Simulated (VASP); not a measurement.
A run of VASP 6.6.1 is set up as follows.

Contents of INCAR:

```
  PREC = Accurate
  ENCUT = 500
  EDIFF = 1E-6
  ISMEAR = 0
  SIGMA = 0.2
  LREAL = F
  LASPH = T
  NELM = 120
  ALGO = Normal
  ISIF = 2
  LWAVE = F
  LCHARG = F
  GGA = PE
  NBANDS = 54
  GGA_COMPAT = F
```

KPOINTS

```
Automatic mesh
0
Gamma
  6 6 1
```

POSCAR

```
CsGa
1.0
    3.9323582784      0.0191232535      0.0085466500
    0.0192504263      3.9321575403      0.0354443258
    0.0522307626      0.2159642207     22.9502265302
Cs Ga
4 4
Direct
    0.0061694495      0.5096073696      0.1106296145
   -0.0039747875      0.5083573837      0.6105183260
    0.5042392263     -0.0140717047      0.3895001097
    0.4936036563     -0.0040378995      0.8893528205
    1.0056638748      0.4966749466      0.2713398811
    0.9952373755      0.5027244559      0.7712462582
    0.5048890066      0.9991129569      0.2287764815
    0.4941721984      1.0016324916      0.7286365084
```

Potentials or basis: VASP PAW PBE potentials, release 64 (Cs_sv, Ga_d).

The run is started by

```console
$ cat potpaw_PBE.64/Cs_sv/POTCAR potpaw_PBE.64/Ga_d/POTCAR > POTCAR
$ mpirun -np 1 vasp_std > vasp.out
```

What does it give for the band gap on the k mesh?

Zero (bands 44 and 45 overlap by 0.85 eV).

Predict the pressure.

0.0 GPa.

Forces in eV/Å, atoms in the order of the input:
```
Cs   0.000  0.000 -0.009
Cs  -0.001  0.001 -0.009
Cs   0.000  0.001  0.008
Cs   0.000 -0.002  0.010
Ga   0.000 -0.002  0.003
Ga  -0.001  0.000  0.001
Ga   0.001  0.000 -0.003
Ga   0.000  0.001 -0.002
```

Caveat: spin-orbit coupling is left out, which moves the levels of the heavy elements.

The PBE single point behind this (8 atoms in its input) needed 7.6 min on one MPI rank of Intel Xeon 8481C. The host was shared with other jobs, which can slow a run.
